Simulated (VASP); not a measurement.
# CoSi (P2_13) in VASP: notebook

CoSi is run at these levels: PBE; tasks: single point.

All numbers are computed with VASP 6.6.1; they aren't measurements. Logs are shortened: lines on timing, memory, paths and dates and some standing lists are left out, and cuts for length are marked.

## (1) The cell of the first run

It takes space group P2_13 (No. 198, cubic). Conventional cell: a = 4.431 Å, b = 4.431 Å, c = 4.431 Å, α = 90.00°, β = 90.00°, γ = 90.00°. Co (site symmetry 3) has 7 Si at 2.34 to 2.43 Å and 6 Co at 2.75 Å within 3.1 Å. Within 3.1 Å of Si (site symmetry 3) lie 7 Co at 2.34 to 2.43 Å and 6 Si at 2.74 Å.

## (2) Single point, PBE (atoms displaced along a vibrational mode)

File INCAR:

```
ALGO = Normal
EDIFF = 1E-6
ENCUT = 520
GGA = PE
ISIF = 2
ISMEAR = 0
LASPH = True
LCHARG = False
LREAL = False
LWAVE = False
NBANDS = 36
NELM = 80
PREC = Accurate
SIGMA = 0.15
```

File KPOINTS:

```
k-points
0
Gamma
  10 10 10
```

File POSCAR:

```
CoSi
1.0
    4.4308490675      0.0000000000      0.0000000000
    0.0000000000      4.4308490675      0.0000000000
    0.0000000000      0.0000000000      4.4308490675
Co Si
4 4
Direct
    0.1606552002      0.1606552002      0.1606552002
    0.3393447998      0.8393447998      0.6606552002
    0.6606552002      0.3393447998      0.8393447998
    0.8393447998      0.6606552002      0.3393447998
    0.8444813913      0.8444813913      0.8444813913
    0.6555186087      0.1555186087      0.3444813913
    0.3444813913      0.6555186087      0.1555186087
    0.1555186087      0.3444813913      0.6555186087
```

Potentials or basis: VASP PAW PBE potentials, release 64 (Co, Si).

On the command line:

```bash
cat potpaw_PBE.64/Co/POTCAR potpaw_PBE.64/Si/POTCAR > POTCAR
mpirun -np 1 vasp_std > vasp.out
```

OUTCAR:

```text
EDIFF = 1E-6
   ENCUT = 520
   GGA = PE
   ISIF = 2
   ISMEAR = 0
   LASPH = True
   LREAL = False
   NELM = 80
   PREC = Accurate

 ion  position               nearest neighbor table
   1  0.161  0.161  0.161-   6 2.34   7 2.34   8 2.34   8 2.38   7 2.38   6 2.38   5 2.43   2 2.75
                             3 2.75   4 2.75   4 2.75   3 2.75   2 2.75
   2  0.339  0.839  0.661-   5 2.34   7 2.34   8 2.34   8 2.38   5 2.38   7 2.38   6 2.43   4 2.75
                             1 2.75   1 2.75   3 2.75   3 2.75   4 2.75
   3  0.661  0.339  0.839-   5 2.34   6 2.34   8 2.34   6 2.38   5 2.38   8 2.38   7 2.43   4 2.75
                             1 2.75   4 2.75   2 2.75   1 2.75   2 2.75
   4  0.839  0.661  0.339-   5 2.34   6 2.34   7 2.34   5 2.38   7 2.38   6 2.38   8 2.43   3 2.75
                             1 2.75   3 2.75   1 2.75   2 2.75   2 2.75
   5  0.844  0.844  0.844-   2 2.34   3 2.34   4 2.34   4 2.38   3 2.38   2 2.38   1 2.43   6 2.74
                             6 2.74   7 2.74   8 2.74   8 2.74   7 2.74
   6  0.656  0.156  0.344-   1 2.34   3 2.34   4 2.34   4 2.38   1 2.38   3 2.38   2 2.43   7 2.74
                             8 2.74   5 2.74   5 2.74   7 2.74   8 2.74
   7  0.344  0.656  0.156-   1 2.34   2 2.34   4 2.34   2 2.38   1 2.38   4 2.38   3 2.43   6 2.74
                             8 2.74   8 2.74   6 2.74   5 2.74   5 2.74
   8  0.156  0.344  0.656-   1 2.34   2 2.34   3 2.34   1 2.38   3 2.38   2 2.38   4 2.43   6 2.74
                             7 2.74   7 2.74   5 2.74   5 2.74   6 2.74

  LATTYP: Found a simple cubic cell.
 ALAT       =     4.4308490675

  Lattice vectors:

 A1 = (   4.4308490675,   0.0000000000,   0.0000000000)
 A2 = (   0.0000000000,   4.4308490675,   0.0000000000)
 A3 = (   0.0000000000,   0.0000000000,   4.4308490675)

Analysis of symmetry for initial positions (statically):
=====================================================================
 Subroutine PRICEL returns:
 Original cell was already a primitive cell.

 Routine SETGRP: Setting up the symmetry group for a
 simple cubic supercell.

 Subroutine GETGRP returns: Found 12 space group operations
 (whereof  3 operations were pure point group operations)
 out of a pool of 48 trial point group operations.

The static configuration has the point symmetry C_3 .
 The point group associated with its full space group is T   .

Analysis of symmetry for dynamics (positions and initial velocities):
=====================================================================
 Subroutine PRICEL returns:
 Original cell was already a primitive cell.

 Routine SETGRP: Setting up the symmetry group for a
 simple cubic supercell.

 Subroutine GETGRP returns: Found 12 space group operations
 (whereof  3 operations were pure point group operations)
 out of a pool of 48 trial point group operations.

The dynamic configuration has the point symmetry C_3 .
 The point group associated with its full space group is T   .

 Subroutine INISYM returns: Found 12 space group operations
 (whereof  3 operations are pure point group operations),
 and found     1 'primitive' translations

----------------------------------------------------------------------------------------

                                     Primitive cell

  volume of cell :      86.9883

  direct lattice vectors                    reciprocal lattice vectors
     4.430849067  0.000000000  0.000000000     0.225690378  0.000000000  0.000000000
     0.000000000  4.430849067  0.000000000     0.000000000  0.225690378  0.000000000
     0.000000000  0.000000000  4.430849067     0.000000000  0.000000000  0.225690378

  length of vectors
     4.430849067  4.430849067  4.430849067     0.225690378  0.225690378  0.225690378

  position of ions in fractional coordinates (direct lattice)
     0.160655200  0.160655200  0.160655200
     0.339344800  0.839344800  0.660655200
     0.660655200  0.339344800  0.839344800
     0.839344800  0.660655200  0.339344800
     0.844481391  0.844481391  0.844481391
     0.655518609  0.155518609  0.344481391
     0.344481391  0.655518609  0.155518609
     0.155518609  0.344481391  0.655518609

  ion indices of the primitive-cell ions
   primitive index   ion index
                 1           1
                 2           2
                 3           3
                 4           4
                 5           5
                 6           6
                 7           7
                 8           8

----------------------------------------------------------------------------------------

 KPOINTS: k-points

Automatic generation of k-mesh.
 Grid dimensions read from file:
 generate k-points for:   10   10   10

 Generating k-lattice:

  Cartesian coordinates                     Fractional coordinates (reciprocal lattice)
     0.022569038  0.000000000  0.000000000     0.100000000  0.000000000  0.000000000
     0.000000000  0.022569038  0.000000000     0.000000000  0.100000000  0.000000000
     0.000000000  0.000000000  0.022569038     0.000000000  0.000000000  0.100000000

  Length of vectors
     0.022569038  0.022569038  0.022569038

  Shift w.r.t. Gamma in fractional coordinates (k-lattice)
     0.000000000  0.000000000  0.000000000

 Subroutine IBZKPT returns following result:
 ===========================================

 Found     76 irreducible k-points:

 Following reciprocal coordinates:
            Coordinates               Weight
  0.000000  0.000000  0.000000      1.000000
  0.100000  0.000000  0.000000      6.000000
  0.200000  0.000000  0.000000      6.000000
  0.300000  0.000000  0.000000      6.000000
  0.400000  0.000000  0.000000      6.000000
  0.500000  0.000000  0.000000      3.000000
[... 16 lines left out ...]
  0.300000  0.300000  0.000000     12.000000
  0.400000  0.300000  0.000000     12.000000
 [... further k-points ...]
   k-points           NKPTS =     76   k-points in BZ     NKDIM =     76   number of bands    NBANDS=     36
   number of dos      NEDOS =    301   number of ions     NIONS =      8
   total plane-waves  NPLWV =  46656
   dimension x,y,z NGX =    36 NGY =   36 NGZ =   36
   dimension x,y,z NGXF=    72 NGYF=   72 NGZF=   72
   ions per type =               4   4
   NGX,Y,Z   is equivalent  to a cutoff of  13.51, 13.51, 13.51 a.u.
   NGXF,Y,Z  is equivalent  to a cutoff of  27.01, 27.01, 27.01 a.u.
 SYSTEM =  unknown system
   PREC   = accura    normal or accurate (medium, high low for compatibility)
   ISTART =      0    job   : 0-new  1-cont  2-samecut
   ICHARG =      2    charge: 1-file 2-atom 10-const
   ISPIN  =      1    spin polarized calculation?
   LNONCOLLINEAR =      F non collinear calculations
   LSORBIT =      F    spin-orbit coupling
   LASPH  =      T    aspherical Exc in radial PAW
   ENCUT  =  520.0 eV  38.22 Ry    6.18 a.u.   8.24  8.24  8.24*2*pi/ulx,y,z
   NELM   =     80;   NELMIN=  2; NELMDL= -5     # of ELM steps
   EDIFF  = 0.1E-05   stopping-criterion for ELM
   LREAL  =      F    real-space projection
   EDIFFG = 0.1E-04   stopping-criterion for IOM
   NSW    =      0    number of steps for IOM
   IBRION =     -1    ionic relax: 0-MD 1-quasi-New 2-CG
   NFREE  =      0    steps in history (QN), initial steepest desc. (CG)
   ISIF   =      2    stress and relaxation
   ISYM   =      2    0-nonsym 1-usesym 2-fastsym
   POTIM  = 0.5000    time-step for ionic-motion
   TEBEG  =    0.0;   TEEND  =   0.0 temperature during run
   PSTRESS=    0.0 pullay stress
   NELECT =      52.0000    total number of electrons
   NUPDOWN=      -1.0000    fix difference up-down
   EMIN   =  10.00;   EMAX   =-10.00  energy-range for DOS
   EFERMI =   0.00;   METHOD = LEGACY
   ISMEAR =     0;   SIGMA  =   0.15  broadening in eV -4-tet -1-fermi 0-gaus
   EFERMI_NEDOS =   21; number of points for ismear=-14 and -15
   IALGO  =     38    algorithm
   IMIX   =      4    mixing-type and parameters
     AMIX     =   0.40;   BMIX     =  1.00
     AMIX_MAG =   1.60;   BMIX_MAG =  1.00
  volume/ion in A,a.u.               =      10.87        73.38
  Fermi-wavevector in a.u.,A,eV,Ry     =   1.379079  2.606080 25.876342  1.901858
  Thomas-Fermi vector in A             =   2.504081
   LORBIT       =      0    0 simple, 1 ext, 2 COOP (PROOUT), +10 PAW based schemes
   GGA     = PE    functional components
   LHFCALC =     F    Hartree Fock is set to
   AEXX    =    0.0000 exact exchange contribution
   IVDW    =     0    specifies the selected vdW correction
   LEPSILON=     F    determine dielectric tensor
   LRPA    =     F    only Hartree local field effects (RPA)
 non-spin polarized calculation
 Gauss-broadening in eV      SIGMA  =   0.15
  energy-cutoff  :      520.00
  volume of cell :       86.99
 maximum number of plane-waves:      2367
 NGX is ok and might be reduce to    36

 number of electron      52.0000004 magnetization

 Free energy of the ion-electron system (eV)
  ---------------------------------------------------
  ext. energy  EPLUGINS =         0.00000000
  ---------------------------------------------------
  free energy    TOTEN  =       -54.51375367 eV

  energy without entropy =      -54.49756938  energy(sigma->0) =      -54.50566152

 E-fermi :  12.0156     XC(G=0): -12.8670

 val. band max:       11.9832209101   @ k =   0.0000   0.0000   0.0000
 cond. band min:      12.0335374439   @ k =   0.4000   0.4000   0.4000
 fundamental gap:      0.0503165338
 Fermi energy:        12.0156346306

 k-point     1 :       0.0000    0.0000    0.0000
  band No.  band energies     occupation
      1      -1.5684      2.00000
      2       3.8969      2.00000
      3       3.8969      2.00000
      4       3.8969      2.00000
      5       6.5827      2.00000
      6       6.5827      2.00000
[... 28 lines left out ...]
     35      15.6909      0.00000
     36      16.5591      0.00000
[... 866 lines left out ...]
      6       6.6150      2.00000
[... 28 lines left out ...]
     35      16.6458      0.00000
     36      18.1170      0.00000

 [... further k-points ...]

------------------------ aborting loop because EDIFF is reached ----------------------------------------

  FORCE on cell =-STRESS in cart. coord.  units (eV):
  Direction    XX          YY          ZZ          XY          YZ          ZX
  --------------------------------------------------------------------------------------
  -------------------------------------------------------------------------------------
  Total        0.0368881      0.0368881      0.0368881     -0.0000000      0.0000000      0.0000000
  in kB        0.6794158      0.6794158      0.6794158     -0.0000000      0.0000000      0.0000000
  external PRESSURE =       0.6794158 kB  Pullay stress =       0.0000000 kB

 VOLUME and BASIS-vectors are now :
 -----------------------------------------------------------------------------
  energy-cutoff  :      520.00
  volume of cell :       86.99
      direct lattice vectors                 reciprocal lattice vectors
     4.430849067  0.000000000  0.000000000     0.225690378  0.000000000  0.000000000
     0.000000000  4.430849067  0.000000000     0.000000000  0.225690378  0.000000000
     0.000000000  0.000000000  4.430849067     0.000000000  0.000000000  0.225690378

 POSITION                                       TOTAL-FORCE (eV/Angst)
 -----------------------------------------------------------------------------------
      0.71184      0.71184      0.71184        -0.612293     -0.612293     -0.612293
      1.50359      3.71901      2.92726         0.612293      0.612293     -0.612293
      2.92726      1.50359      3.71901        -0.612293      0.612293      0.612293
      3.71901      2.92726      1.50359         0.612293     -0.612293      0.612293
      3.74177      3.74177      3.74177        -0.093882     -0.093882     -0.093882
      2.90450      0.68908      1.52635         0.093882      0.093882     -0.093882
      1.52635      2.90450      0.68908        -0.093882      0.093882      0.093882
      0.68908      1.52635      2.90450         0.093882     -0.093882      0.093882
 -----------------------------------------------------------------------------------
    total drift:                               -0.000000     -0.000000     -0.000000

  FREE ENERGIE OF THE ION-ELECTRON SYSTEM (eV)
  ---------------------------------------------------
  free  energy   TOTEN  =       -54.5137536662 eV

  energy  without entropy=      -54.4975693758  energy(sigma->0) =      -54.50566152
```

Wall time 2 min (1 thread of Intel Xeon 6975P-C (Granite Rapids), shared host); peak memory 0.33 GiB.

Results:

```
Free energy            : -54.5138 eV
Pressure               : 0.1 GPa
Largest force          : 1.061 eV/Å
Band gap on the k mesh : zero (bands 26 and 27 overlap by 0.22 eV)
```

Forces in eV/Å, atoms in the order of the input:
```
Co  -0.612 -0.612 -0.612
Co   0.612  0.612 -0.612
Co  -0.612  0.612  0.612
Co   0.612 -0.612  0.612
Si  -0.094 -0.094 -0.094
Si   0.094  0.094 -0.094
Si  -0.094  0.094  0.094
Si   0.094 -0.094  0.094
```

Levels at points of the mesh, in eV from the Fermi level:
| k point | band 24 | band 25 | band 26 | band 27 | band 28 | band 29 |
| --- | --- | --- | --- | --- | --- | --- |
| (0.00, 0.00, 0.00) | -0.80 | -0.03 | -0.03 | -0.03 | 2.53 | 2.53 |
| (0.50, 0.00, 0.00) | -0.62 | -0.49 | -0.49 | 1.02 | 1.02 | 1.56 |
| (0.50, 0.50, 0.00) | -0.93 | -0.05 | -0.05 | 0.63 | 0.63 | 2.05 |
| (0.50, 0.50, 0.50) | -1.22 | -0.26 | -0.26 | -0.26 | -0.26 | 5.59 |

Caveat: the cell differs from its parent crystal (atoms displaced along a vibrational mode); forces of over 1 eV/Å act on the atoms, so gaps and moduli don't describe the material at rest.

## (3) Single point, PBE (atoms displaced along a vibrational mode)

File INCAR:

```
SYSTEM = CoSi
PREC = Accurate
ENCUT = 520
EDIFF = 1E-6
ISMEAR = 0
SIGMA = 0.15
LREAL = .False.
LASPH = .True.
NELM = 60
ALGO = Normal
ISIF = 2
LWAVE = .False.
LCHARG = .False.
GGA = PE
NBANDS = 36
```

File KPOINTS:

```
Automatic mesh
0
Gamma
  10 10 10
  0 0 0
```

File POSCAR:

```
CoSi
1.0
    4.4308490675      0.0000000000      0.0000000000
    0.0000000000      4.4308490675      0.0000000000
    0.0000000000      0.0000000000      4.4308490675
Co Si
4 4
Direct
    0.1332916962      0.1332916962      0.1332916962
    0.3667083038      0.8667083038      0.6332916962
    0.6332916962      0.3667083038      0.8667083038
    0.8667083038      0.6332916962      0.3667083038
    0.8421684497      0.8421684497      0.8421684497
    0.6578315503      0.1578315503      0.3421684497
    0.3421684497      0.6578315503      0.1578315503
    0.1578315503      0.3421684497      0.6578315503
```

Potentials or basis: VASP PAW PBE potentials, release 64 (Co, Si).

On the command line:

```bash
cat potpaw_PBE.64/Co/POTCAR potpaw_PBE.64/Si/POTCAR > POTCAR
mpirun -np 1 vasp_std > vasp.out
```

Wall time 1.7 min (1 thread of Intel Xeon 6975P-C (Granite Rapids), shared host); peak memory 0.32 GiB.

Results (log left out):

```yaml
Free_energy: -54.6375 eV
Pressure: 2.6 GPa
Largest_force: 0.661 eV/Å
Band_gap_on_the_k_mesh: zero (bands 26 and 27 overlap by 0.20 eV)
```

Forces in eV/Å, atoms in the order of the input:
```
Co   0.382  0.382  0.382
Co  -0.382 -0.382  0.382
Co   0.382 -0.382 -0.382
Co  -0.382  0.382 -0.382
Si  -0.035 -0.035 -0.035
Si   0.035  0.035 -0.035
Si  -0.035  0.035  0.035
Si   0.035 -0.035  0.035
```

Levels at points of the mesh, in eV from the Fermi level:
| k point | band 22 | band 23 | band 24 | band 25 | band 26 | band 27 | band 28 | band 29 | band 30 | band 31 |
| --- | --- | --- | --- | --- | --- | --- | --- | --- | --- | --- |
| (0.00, 0.00, 0.00) | -0.97 | -0.84 | -0.84 | -0.07 | -0.07 | -0.07 | 2.42 | 2.42 | 2.42 | 2.92 |
| (0.50, 0.00, 0.00) | -1.12 | -0.76 | -0.76 | -0.51 | -0.51 | 0.95 | 0.95 | 1.40 | 1.40 | 4.29 |
| (0.50, 0.50, 0.00) | -1.63 | -1.09 | -1.09 | -0.07 | -0.07 | 0.50 | 0.50 | 1.97 | 1.97 | 2.44 |
| (0.50, 0.50, 0.50) | -1.30 | -1.30 | -1.30 | -0.25 | -0.25 | -0.25 | -0.25 | 5.29 | 5.29 | 5.29 |

Caveat: the cell differs from its parent crystal (atoms displaced along a vibrational mode). Spin polarisation is off, so any magnetic state and its effect on volume and gap are missing.

The gap in the log of VASP goes by the Fermi energy; the results here count the filled bands.